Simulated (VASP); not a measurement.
Write the native input for VASP 6.6.1 that does the following.

* Task: single point
* Functional: PBE
* Dispersion: D3(BJ)
* Potentials or basis: VASP PAW PBE potentials, release 64 (As, Sb)
* Cutoff: 400 eV
* k mesh: 9 × 9 × 1
* Occupations: gaussian, width 0.02 eV
* Spin: no spin polarisation
* Dipole correction: yes
* Further INCAR settings: ALGO = Normal; EDIFF = 1e-06; NBANDS = 12; NELMDL = -8

The structure of SbAs lies in POSCAR:

```
SbAs
1.0
    3.8920000000      0.0000000000      0.0000000000
   -1.9460000000      3.3705708715      0.0000000000
    0.0000000000      0.0000000000     28.0000000000
As Sb
1 1
Direct
    0.3333333333      0.6666666667      0.5348928571
    0.6666666667      0.3333333333      0.4651071429
```

One way to write it, as run:

INCAR

```
SYSTEM = SbAs
PREC = Accurate
ENCUT = 400
EDIFF = 1E-6
ISMEAR = 0
SIGMA = 0.02
LREAL = .FALSE.
LASPH = .TRUE.
NELM = 120
ALGO = Normal
ISIF = 2
LWAVE = .FALSE.
LCHARG = .FALSE.
LDIPOL = .TRUE.
IDIPOL = 3
DIPOL = 0.5 0.5 0.500
GGA = PE
IVDW = 12
NBANDS = 12
GGA_COMPAT = .FALSE.
NELMDL = -8
```

KPOINTS

```
regular mesh
0
G
  9 9 1
  0 0 0
```

Potentials or basis: VASP PAW PBE potentials, release 64 (As, Sb).

Command:

```bash
$ cat potpaw_PBE.64/As/POTCAR potpaw_PBE.64/Sb/POTCAR > POTCAR
$ mpirun -np 1 vasp_std > vasp.out
```

It gave:

| Item | Value |
| --- | --- |
| Largest force | 3.080 eV/Å |
| Band gap on the k mesh | zero (bands 5 and 6 overlap by 0.19 eV) |
| Dispersion energy per atom | -0.212 eV |

Caveat: spin-orbit coupling is left out, which moves the levels of the heavy elements.

It took 36 s on 1 thread of Intel(R) Xeon(R) 6975P-C (Granite Rapids), with other jobs on the host, peak memory 0.39 GiB.
